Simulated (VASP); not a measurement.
NbP, 4 atoms in the cell. Symmetry: P6_3/mmc, No. 194, hexagonal system. Conventional cell: a = 3.314 Å, b = 3.314 Å, c = 6.723 Å, α = 90.00°, β = 90.00°, γ = 120.00°. Nb (site symmetry -3m) has 6 P at 2.55 Å and 8 Nb at 3.31 to 3.36 Å within 3.4 Å. P (site symmetry -6m2) has 6 Nb at 2.55 Å and 6 P at 3.31 Å within 3.4 Å. The cell was generated, and may not be a known phase.

| Quantity | Value |
| --- | --- |
| Program | VASP 6.6.1 |
| Task | single point |
| Functional | PBE |
| Potentials or basis | VASP PAW PBE potentials, release 64 (Nb_sv, P) |
| Cutoff | 520 eV |
| k mesh | 15 × 15 × 8 |
| Occupations | gaussian, width 0.1 eV |
| Spin | no spin polarisation |
| Dipole correction | no |
| Further INCAR settings | ALGO = Normal; EDIFF = 1e-06; NBANDS = 26 |

Potentials or basis: VASP PAW PBE potentials, release 64 (Nb_sv, P).

The run is started by

```bash
$ cat potpaw_PBE.64/Nb_sv/POTCAR potpaw_PBE.64/P/POTCAR > POTCAR
$ mpirun -np 1 vasp_std > vasp.out
```

Hardware: 1 thread of Intel(R) Xeon(R) 6975P-C (Granite Rapids), with other jobs on the host.

Question: Estimate the wall time of this run.

Answer: Wall time 110 s on 1 thread of Intel(R) Xeon(R) 6975P-C (Granite Rapids), with other jobs on the host, peak memory 0.32 GiB. Counts: scf iterations 14, k points 135.
